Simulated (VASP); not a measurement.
A run of VASP 6.6.1 is set up as follows.

File INCAR:

```
ALGO = Normal
EDIFF = 1E-6
ENCUT = 520
GGA = PS
GGA_COMPAT = False
ISIF = 2
ISMEAR = -1
LASPH = True
LCHARG = True
LELF = True
LREAL = False
LVHAR = True
LWAVE = False
NBANDS = 14
NELM = 120
NELMDL = -8
PREC = Accurate
SIGMA = 0.01
```

KPOINTS

```
k-points
0
Gamma
  1 1 1
```

Contents of POSCAR:

```
F
1.0
   12.0000000000      0.0000000000      0.0000000000
    0.0000000000     12.3000000000      0.0000000000
    0.0000000000      0.0000000000     12.6000000000
F
2
Direct
    0.5000000000      0.5000000000      0.4445403077
    0.5000000000      0.5000000000      0.5554596923
```

Potentials or basis: VASP PAW PBE potentials, release 64 (F).

The run is started by

```sh
$ cat potpaw_PBE.64/F/POTCAR > POTCAR
$ mpirun -np 1 vasp_gam > vasp.out
```

What does it give for the largest force?

0.459 eV/Å.

Predict the gap between the frontier levels.

3.66 eV.

Forces in eV/Å, atoms in the order of the input:
```
F    0.000  0.000 -0.459
F    0.000  0.000  0.459
```

Caveat: the PAW data sets were made with another functional, which shifts forces and pressure a little.

Run time: the PBEsol single point behind this (2 atoms in its input) took 3.4 min of wall time on one MPI rank of Intel Xeon 8481C. The host was shared, so the time is rough.
